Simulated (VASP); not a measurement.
# ReS2 in VASP: further runs

The runs below take ReS2 through single point, with LDA.

All numbers are computed with VASP 6.6.1; they aren't measurements. Logs are shortened: lines on timing, memory, paths and dates and some standing lists are left out, and cuts for length are marked.

**1. The cell of the first run**

The cell holds a sheet with vacuum, 24 atoms: a = 6.297 Å, b = 6.398 Å, c = 23.000 Å, α = 90.00°, β = 90.00°, γ = 61.22°.

**2. Single point, LDA**

Contents of INCAR:

```
SYSTEM = ReS2
PREC = Accurate
ENCUT = 520
EDIFF = 1E-6
ISMEAR = 0
SIGMA = 0.01
LREAL = .False.
LASPH = .True.
NELM = 120
ALGO = Normal
ISIF = 2
LWAVE = .False.
LCHARG = .False.
GGA = CA
NBANDS = 94
GGA_COMPAT = .False.
NELMDL = -8
```

Contents of KPOINTS:

```
Automatic mesh
0
Gamma
  4 4 1
  0 0 0
```

Contents of POSCAR:

```
ReS2
1.0
    6.2971963801     -0.0070283613      0.0000000000
    3.0861475235      5.6045564958      0.0000000000
    0.0000000000      0.0000000000     23.0000000000
Re S
8 16
Direct
    0.2599904782      0.1783559710      0.3667337334
    0.3826988648      0.5526752851      0.3713786455
    0.8333221830      0.1513039227      0.3684421521
    0.8093674379      0.5800343029      0.3696175270
    0.1507354212      0.9124524917      0.6299257010
    0.2734437856      1.2867717726      0.6345706216
    0.7240668626      0.8850935216      0.6316868196
    0.7001120974      1.3138239118      0.6328622017
    1.0052004520      0.7696332336      0.3180424199
    0.4662931705      0.8010612393      0.3108220727
    0.1762280023      0.9298382093      0.4271518748
    0.1370542918      0.4711060729      0.4368304296
    0.6375698539      0.9617836557      0.4198731829
    0.9661378498      0.3073654618      0.2936716259
    0.6762406681      0.4247612645      0.4445144593
    0.5055827070      0.2601706144      0.3013828182
    0.8958644320      1.5033442110      0.5814311816
    0.3572062609      1.5352896456      0.5741524722
    0.0671411743      1.6640665955      0.6904822606
    0.0278514869      1.2049572591      0.6999215374
    0.5282338402      1.6954946388      0.6832619508
    0.8571936129      1.0403667117      0.5567898682
    0.5672964499      1.1577624330      0.7076327085
    0.3963799992      0.9940218062      0.5644739090
```

Potentials or basis: VASP PAW LDA potentials, release 64 (Re, S).

The run is started by

```sh
> cat potpaw_LDA.64/Re/POTCAR potpaw_LDA.64/S/POTCAR > POTCAR
> mpirun -np 1 vasp_std > vasp.out
```

OUTCAR:

```text
SYSTEM = ReS2
   PREC = Accurate
   ENCUT = 520
   EDIFF = 1E-6
   ISMEAR = 0
   LREAL = .False.
   LASPH = .True.
   NELM = 120
   ISIF = 2
   GGA = CA
   NELMDL = -8

 ion  position               nearest neighbor table
   1  0.260  0.178  0.367-  12 2.30  14 2.34  11 2.35  16 2.39  13 2.43  10 2.48   4 2.76   3 2.77
                             2 2.85
   2  0.383  0.553  0.371-  16 2.30  15 2.34  10 2.36  12 2.39   9 2.43  11 2.48   3 2.76   4 2.78
                             1 2.85
   3  0.833  0.151  0.368-  15 2.33  14 2.34  11 2.36  16 2.40  13 2.41   9 2.44   4 2.67   2 2.76
                             1 2.77
   4  0.809  0.580  0.370-  14 2.33  15 2.34  10 2.36  12 2.40   9 2.42  13 2.43   3 2.67   1 2.76
                             2 2.78
   5  0.151  0.912  0.630-  20 2.30  22 2.34  19 2.36  24 2.39  21 2.43  18 2.48   8 2.76   7 2.78
                             6 2.85
   6  0.273  0.287  0.635-  24 2.30  23 2.34  18 2.35  20 2.39  17 2.43  19 2.48   7 2.76   8 2.77
                             5 2.85
   7  0.724  0.885  0.632-  23 2.33  22 2.34  19 2.36  24 2.40  21 2.42  17 2.43   8 2.67   6 2.76
                             5 2.78
   8  0.700  0.314  0.633-  22 2.33  23 2.34  18 2.36  20 2.40  17 2.41  21 2.44   7 2.67   5 2.76
                             6 2.77
   9  0.005  0.770  0.318-   4 2.42   2 2.43   3 2.44
  10  0.466  0.801  0.311-   2 2.36   4 2.36   1 2.48
  11  0.176  0.930  0.427-   1 2.35   3 2.36   2 2.48
  12  0.137  0.471  0.437-   1 2.30   2 2.39   4 2.40
  13  0.638  0.962  0.420-   3 2.41   1 2.43   4 2.43
  14  0.966  0.307  0.294-   4 2.33   3 2.34   1 2.34
[... 8 lines left out ...]
  23  0.567  0.158  0.708-   7 2.33   8 2.34   6 2.34
  24  0.396  0.994  0.564-   6 2.30   5 2.39   7 2.40

  LATTYP: Found a simple monoclinic cell.
 ALAT       =     6.2972003023
 B/A-ratio  =     3.6524167719
 C/A-ratio  =     1.0160189302
 COS(beta)  =    -0.4813776712

  Lattice vectors:

 A1 = (   6.2971963801,  -0.0070283613,   0.0000000000)
 A2 = (   0.0000000000,   0.0000000000,  23.0000000000)
 A3 = (  -3.0861475235,  -5.6045564958,   0.0000000000)

Analysis of symmetry for initial positions (statically):
=====================================================================
 Subroutine PRICEL returns:
 Original cell was already a primitive cell.

 Routine SETGRP: Setting up the symmetry group for a
 simple monoclinic supercell.

 Subroutine GETGRP returns: Found  2 space group operations
 (whereof  1 operations were pure point group operations)
 out of a pool of  4 trial point group operations.

The static configuration has the point symmetry C_1 .
 The point group associated with its full space group is S_2 .

Analysis of symmetry for dynamics (positions and initial velocities):
=====================================================================
 Subroutine PRICEL returns:
 Original cell was already a primitive cell.

 Routine SETGRP: Setting up the symmetry group for a
 simple monoclinic supercell.

 Subroutine GETGRP returns: Found  2 space group operations
 (whereof  1 operations were pure point group operations)
 out of a pool of  4 trial point group operations.

The dynamic configuration has the point symmetry C_1 .
 The point group associated with its full space group is S_2 .

 Subroutine INISYM returns: Found  2 space group operations
 (whereof  1 operations are pure point group operations),
 and found     1 'primitive' translations

----------------------------------------------------------------------------------------

                                     Primitive cell

  volume of cell :     812.2377

  direct lattice vectors                    reciprocal lattice vectors
     6.297196380 -0.007028361  0.000000000     0.158703291 -0.087389925  0.000000000
     3.086147524  5.604556496  0.000000000     0.000199021  0.178316659  0.000000000
     0.000000000  0.000000000 23.000000000     0.000000000  0.000000000  0.043478261

  length of vectors
     6.297200302  6.398074714 23.000000000     0.181173214  0.178316771  0.043478261

  position of ions in fractional coordinates (direct lattice)
     0.259990478  0.178355971  0.366733733
     0.382698865  0.552675285  0.371378646
     0.833322183  0.151303923  0.368442152
     0.809367438  0.580034303  0.369617527
     0.150735421  0.912452492  0.629925701
     0.273443786  0.286771773  0.634570622
[... 16 lines left out ...]
     0.567296450  0.157762433  0.707632709
     0.396379999  0.994021806  0.564473909

  ion indices of the primitive-cell ions
   primitive index   ion index
                 1           1
                 2           2
                 3           3
                 4           4
                 5           5
                 6           6
[... 16 lines left out ...]
                23          23
                24          24

----------------------------------------------------------------------------------------

 KPOINTS: Automatic mesh

Automatic generation of k-mesh.
 Grid dimensions read from file:
 generate k-points for:    4    4    1

 Generating k-lattice:

  Cartesian coordinates                     Fractional coordinates (reciprocal lattice)
     0.039675823 -0.021847481  0.000000000     0.250000000  0.000000000  0.000000000
     0.000049755  0.044579165  0.000000000     0.000000000  0.250000000  0.000000000
     0.000000000  0.000000000  0.043478261     0.000000000  0.000000000  1.000000000

  Length of vectors
     0.045293304  0.044579193  0.043478261

  Shift w.r.t. Gamma in fractional coordinates (k-lattice)
     0.000000000  0.000000000  0.000000000

 Subroutine IBZKPT returns following result:
 ===========================================

 Found     10 irreducible k-points:

 Following reciprocal coordinates:
            Coordinates               Weight
  0.000000  0.000000  0.000000      1.000000
  0.250000  0.000000  0.000000      2.000000
  0.500000  0.000000  0.000000      1.000000
  0.000000  0.250000  0.000000      2.000000
  0.250000  0.250000  0.000000      2.000000
  0.500000  0.250000  0.000000      2.000000
 -0.250000  0.250000  0.000000      2.000000
  0.000000  0.500000  0.000000      1.000000
  0.250000  0.500000  0.000000      2.000000
  0.500000  0.500000  0.000000      1.000000
   k-points           NKPTS =     10   k-points in BZ     NKDIM =     10   number of bands    NBANDS=     94
   number of dos      NEDOS =    301   number of ions     NIONS =     24
   total plane-waves  NPLWV = 414720
   dimension x,y,z NGX =    48 NGY =   48 NGZ =  180
   dimension x,y,z NGXF=    96 NGYF=   96 NGZF=  360
   ions per type =               8  16
   NGX,Y,Z   is equivalent  to a cutoff of  12.67, 12.47, 13.01 a.u.
   NGXF,Y,Z  is equivalent  to a cutoff of  25.34, 24.94, 26.02 a.u.
 SYSTEM =  ReS2
   PREC   = accura    normal or accurate (medium, high low for compatibility)
   ISTART =      0    job   : 0-new  1-cont  2-samecut
   ICHARG =      2    charge: 1-file 2-atom 10-const
   ISPIN  =      1    spin polarized calculation?
   LNONCOLLINEAR =      F non collinear calculations
   LSORBIT =      F    spin-orbit coupling
   LASPH  =      T    aspherical Exc in radial PAW
   ENCUT  =  520.0 eV  38.22 Ry    6.18 a.u.  11.71 11.90 42.76*2*pi/ulx,y,z
   NELM   =    120;   NELMIN=  2; NELMDL= -8     # of ELM steps
   EDIFF  = 0.1E-05   stopping-criterion for ELM
   LREAL  =      F    real-space projection
   EDIFFG = 0.1E-04   stopping-criterion for IOM
   NSW    =      0    number of steps for IOM
   IBRION =     -1    ionic relax: 0-MD 1-quasi-New 2-CG
   NFREE  =      0    steps in history (QN), initial steepest desc. (CG)
   ISIF   =      2    stress and relaxation
   ISYM   =      2    0-nonsym 1-usesym 2-fastsym
   POTIM  = 0.5000    time-step for ionic-motion
   TEBEG  =    0.0;   TEEND  =   0.0 temperature during run
   PSTRESS=    0.0 pullay stress
   NELECT =     152.0000    total number of electrons
   NUPDOWN=      -1.0000    fix difference up-down
   EMIN   =  10.00;   EMAX   =-10.00  energy-range for DOS
   EFERMI =   0.00;   METHOD = LEGACY
   ISMEAR =     0;   SIGMA  =   0.01  broadening in eV -4-tet -1-fermi 0-gaus
   EFERMI_NEDOS =   21; number of points for ismear=-14 and -15
   IALGO  =     38    algorithm
   IMIX   =      4    mixing-type and parameters
     AMIX     =   0.40;   BMIX     =  1.00
     AMIX_MAG =   1.60;   BMIX_MAG =  1.00
  volume/ion in A,a.u.               =      33.84       228.39
  Fermi-wavevector in a.u.,A,eV,Ry     =   0.936401  1.769540 11.930213  0.876846
  Thomas-Fermi vector in A             =   2.063406
   LORBIT       =      0    0 simple, 1 ext, 2 COOP (PROOUT), +10 PAW based schemes
   GGA     = CA    functional components
   LHFCALC =     F    Hartree Fock is set to
   AEXX    =    0.0000 exact exchange contribution
   IVDW    =     0    specifies the selected vdW correction
   LEPSILON=     F    determine dielectric tensor
   LRPA    =     F    only Hartree local field effects (RPA)
 non-spin polarized calculation
 Gauss-broadening in eV      SIGMA  =   0.01
  energy-cutoff  :      520.00
  volume of cell :      812.24
 maximum number of plane-waves:     21894
 NGX is ok and might be reduce to    48
   NGX = 23   NGY = 23   NGZ = 85

 number of electron     152.0000002 magnetization

 Free energy of the ion-electron system (eV)
  ---------------------------------------------------
  ext. energy  EPLUGINS =         0.00000000
  ---------------------------------------------------
  free energy    TOTEN  =      -200.05432453 eV

  energy without entropy =     -200.05432453  energy(sigma->0) =     -200.05432453

 E-fermi :   0.1951     XC(G=0):  -6.2242

 val. band max:        0.1060346896   @ k =   0.0000   0.0000   0.0000
 cond. band min:       1.4789034481   @ k =   0.0000   0.0000   0.0000
 fundamental gap:      1.3728687585
 Fermi energy:         0.1951323752

 k-point     1 :       0.0000    0.0000    0.0000
  band No.  band energies     occupation
      1     -14.9659      2.00000
      2     -14.8695      2.00000
      3     -13.4659      2.00000
      4     -13.3583      2.00000
      5     -13.0296      2.00000
      6     -13.0037      2.00000
[... 80 lines left out ...]
     87       2.6608      0.00000
     88       2.7008      0.00000

 k-point     2 :       0.2500    0.0000    0.0000
  band No.  band energies     occupation
      1     -14.6982      2.00000
      2     -14.6011      2.00000
      3     -13.3927      2.00000
      4     -13.2944      2.00000
      5     -13.2326      2.00000
      6     -13.1764      2.00000
[... 717 lines left out ...]
     87       2.5888      0.00000
     88       2.6218      0.00000

 k-point    10 :       0.5000    0.5000    0.0000
  band No.  band energies     occupation
      1     -14.0170      2.00000
      2     -13.9562      2.00000
      3     -13.8428      2.00000
      4     -13.8351      2.00000
      5     -13.2306      2.00000
      6     -13.1727      2.00000
[... 80 lines left out ...]
     87       2.5824      0.00000
     88       2.6269      0.00000
 [bands above 88 left out]

------------------------ aborting loop because EDIFF is reached ----------------------------------------

  FORCE on cell =-STRESS in cart. coord.  units (eV):
  Direction    XX          YY          ZZ          XY          YZ          ZX
  --------------------------------------------------------------------------------------
  -------------------------------------------------------------------------------------
  Total        2.6226825      2.7077173      2.3860739     -0.0453937     -0.0954185      0.0017284
  in kB        5.1733652      5.3411004      4.7066436     -0.0895411     -0.1882176      0.0034094
  external PRESSURE =       5.0737031 kB  Pullay stress =       0.0000000 kB

 VOLUME and BASIS-vectors are now :
 -----------------------------------------------------------------------------
  energy-cutoff  :      520.00
  volume of cell :      812.24
      direct lattice vectors                 reciprocal lattice vectors
     6.297196380 -0.007028361  0.000000000     0.158703291 -0.087389925  0.000000000
     3.086147524  5.604556496  0.000000000     0.000199021  0.178316659  0.000000000
     0.000000000  0.000000000 23.000000000     0.000000000  0.000000000  0.043478261

 POSITION                                       TOTAL-FORCE (eV/Angst)
 -----------------------------------------------------------------------------------
      2.18764      0.99778      8.43488         0.020460     -0.019932     -0.016569
      4.11557      3.09481      8.54171        -0.020137      0.023022      0.019103
      5.71454      0.84213      8.47417        -0.012831     -0.041090     -0.006114
      6.88682      3.24515      8.50120         0.013673      0.044180      0.011622
      3.76517      5.11283     14.48829         0.020137     -0.023022     -0.019103
      2.60695      1.60531     14.59512        -0.020460      0.019932      0.016569
[... 16 lines left out ...]
      4.05926      0.88020     16.27555        -0.001066     -0.000152      0.165918
      5.56378      5.56827     12.98290        -0.001663     -0.032017     -0.134756
 -----------------------------------------------------------------------------------
    total drift:                               -0.001251     -0.002505     -0.000264

  FREE ENERGIE OF THE ION-ELECTRON SYSTEM (eV)
  ---------------------------------------------------
  free  energy   TOTEN  =      -200.0543245260 eV

  energy  without entropy=     -200.0543245260  energy(sigma->0) =     -200.05432453
```

Run time: 38 min. Hardware: 1 thread of Intel Xeon Platinum 8559C (Emerald Rapids), shared host; peak memory 0.87 GiB.

What came out:

```yaml
Free_energy: -200.0543 eV
Largest_force: 0.173 eV/Å
Band_gap_on_the_k_mesh: 1.37 eV
```

Forces on the atoms (eV/Å):
```
Re   0.020 -0.020 -0.017
Re  -0.020  0.023  0.019
Re  -0.013 -0.041 -0.006
Re   0.014  0.044  0.012
Re   0.020 -0.023 -0.019
Re  -0.020  0.020  0.017
Re  -0.014 -0.044 -0.012
Re   0.013  0.041  0.006
S    0.006  0.010 -0.069
S   -0.005  0.047 -0.090
S    0.006 -0.046  0.100
S    0.002  0.032  0.135
S   -0.006 -0.011  0.077
S    0.001  0.000 -0.166
S   -0.001 -0.004  0.173
S   -0.002 -0.034 -0.130
S    0.006  0.011 -0.077
S   -0.006  0.046 -0.100
S    0.005 -0.047  0.090
S    0.002  0.034  0.130
S   -0.006 -0.010  0.069
S    0.001  0.004 -0.173
S   -0.001  0.000  0.166
S   -0.002 -0.032 -0.135
```

Caveat: spin-orbit coupling is left out, which moves the levels of the heavy elements.

(Part 1 of 2 ends here.)
